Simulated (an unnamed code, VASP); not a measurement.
# Si9O16: VASP beside the unnamed code

```
Si O
1.0
    -4.17970   -4.17970    0.00000
     4.17970   -4.17970    0.00000
     0.00000    0.00000    5.33380
Si O
9 16
Direct
  0.49784 0.48258 0.01061
  0.97846 0.51689 0.23801
  0.51459 0.46986 0.51750
  0.98095 0.54494 0.75895
  0.00480 0.01879 0.98996
  0.50987 0.97108 0.25313
  0.97418 0.00776 0.45834
  0.52554 0.97088 0.77132
  0.22695 0.24596 0.54460
  0.19116 0.51687 0.00494
  0.93773 0.21890 0.20172
  0.79706 0.54481 0.00038
  0.01053 0.82084 0.23389
  0.14267 0.53801 0.49252
  0.01551 0.24101 0.78366
  0.79142 0.51115 0.50338
  0.00399 0.83551 0.74240
  0.70268 0.95311 0.01055
  0.49005 0.67212 0.26355
  0.31142 0.99313 0.00781
  0.52218 0.27935 0.23802
  0.70463 0.98169 0.50188
  0.49242 0.66938 0.75969
  0.35021 0.96972 0.52738
  0.56861 0.27248 0.79743
```

Alike in both runs: functional LDA; k mesh 2 × 2 × 2; occupations fermi-dirac, width 0.05 eV; no spin polarisation.

The unnamed code relaxed the structure, and its values are those at the end. VASP's run is a single point on that final structure, the one shown.

|  | VASP | unnamed code |
| --- | --- | --- |
| version | VASP 6.6.1 | unnamed code |
| potentials or method | VASP PAW LDA potentials, release 64 (Si, O), cutoff 520 eV | scalar-relativistic, plane waves, PAW |
| valence electrons in the cell | 132 | 132 |

|  | VASP | unnamed code | unnamed code less VASP |
| --- | --- | --- | --- |
| rms of the force components (eV/Å) | 0.029 | 0.004 | -0.0254 |

LDA's correlation is that of Perdew and Zunger in VASP and of Perdew and Wang (1992) in the unnamed code.

The k mesh is coarse, so the values compare programs but aren't converged.

Time and hardware:

- unnamed code: 114 s of wall time on 1 thread of an Arm Neoverse V2, started by `dft run input.yaml --threads 1 --pin off --max-ram 3072MiB --backend cpu --events-out ev --progress --plain --runs-dir out`.

Each time is that of a single run on a shared host, so it is rough. The unnamed code's time covers its whole relaxation, of 21 steps. The unnamed code was a development build.
